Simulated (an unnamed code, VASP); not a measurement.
# Cu in VASP and in the unnamed code

File POSCAR:

```
Cu
1.0
    0.0000000000      1.8075000000      1.8346125000
    1.8075000000      0.0000000000      1.8346125000
    1.8075000000      1.8075000000      0.0000000000
Cu
1
Direct
    0.0000000000      0.0000000000      0.0000000000
```

File INCAR.step1:

```
ALGO = Normal
EDIFF = 1E-4
ENCUT = 520
GGA = PE
ISMEAR = 0
LASPH = True
LCHARG = False
LREAL = False
LWAVE = True
NBANDS = 12
NELM = 60
PREC = Accurate
SIGMA = 0.15
```

INCAR.step2

```
ALGO = Normal
EDIFF = 1E-7
ENCUT = 520
ISIF = 2
ISMEAR = 0
ISTART = 1
LASPH = True
LCHARG = True
LELF = True
LMIXTAU = True
LREAL = False
LVHAR = True
LWAVE = False
METAGGA = R2SCAN
NBANDS = 12
NELM = 60
PREC = Accurate
SIGMA = 0.15
```

File KPOINTS:

```
k-points
0
Gamma
  22 22 22
```

Input for the unnamed code:

```yaml
crystal:
  lattice:
    - [0.0, 1.8075, 1.8346125]
    - [1.8075, 0.0, 1.8346125]
    - [1.8075, 1.8075, 0.0]
  atoms:
    - { symbol: Cu, position: [0.0, 0.0, 0.0] }
basis:
  ecutwfc: 500
kpoints:
  mp_grid: { grid: [22, 22, 22] }
hamiltonian:
  xc: r2scan
scf:
  occupations: { method: gaussian, width: 0.15 }
output:
  forces: true
  stress: true
  eigenvalues: true
```

Change from the starting cell: strain +0.000 along x and y, +0.015 along z, atoms carried along.

Alike in both runs: task single point; functional r2SCAN; k mesh 22 × 22 × 22; occupations gaussian, width 0.15 eV; no spin polarisation.

```csv
,VASP,unnamed code
version,VASP 6.6.1,unnamed code
potentials or method,"VASP PAW PBE potentials, release 64 (Cu)","scalar-relativistic, plane waves, PAW"
plane-wave cutoff (eV),520,500
valence electrons in the cell,11,19
```

VASP gave:

* gap on the k mesh at the Fermi level (eV): none
* pressure (GPa): -6.2
* traceless stress, the component that is largest in VASP (GPa): -0.57

Which values does the unnamed code return?

gap on the k mesh at the Fermi level (eV): none; pressure (GPa): -6.8; traceless stress, the component that is largest in VASP (GPa): -0.56.

VASP's potentials were made for PBE, not for r2SCAN. A gap of «none» marks a metal or a gap that the smearing closes. With one functional, cell and mesh, what is left measures potentials, basis and numerics. VASP's potentials hold 11 valence electrons a cell and the unnamed code's 19, so a difference there can come from the potentials and not from the codes.

Cost of the runs:

|  | VASP | unnamed code |
| --- | --- | --- |
| wall time | not given | 35 s |
| run on | 1 core | 1 thread |
| processor | Intel Xeon Platinum 8488C (Sapphire Rapids) | Intel Xeon at 2.5 GHz (Skylake/Cascade Lake) |
| launch command | `mpirun -np 1 vasp_std > vasp.out` | `dft run input.yaml --threads 1 --pin off --max-ram 2560MiB --backend cpu --events-out ev --progress --plain --runs-dir out` |

Each run was timed once on a shared host, so it is rough. A run may also have computed things that aren't shown. The unnamed code was a development build.
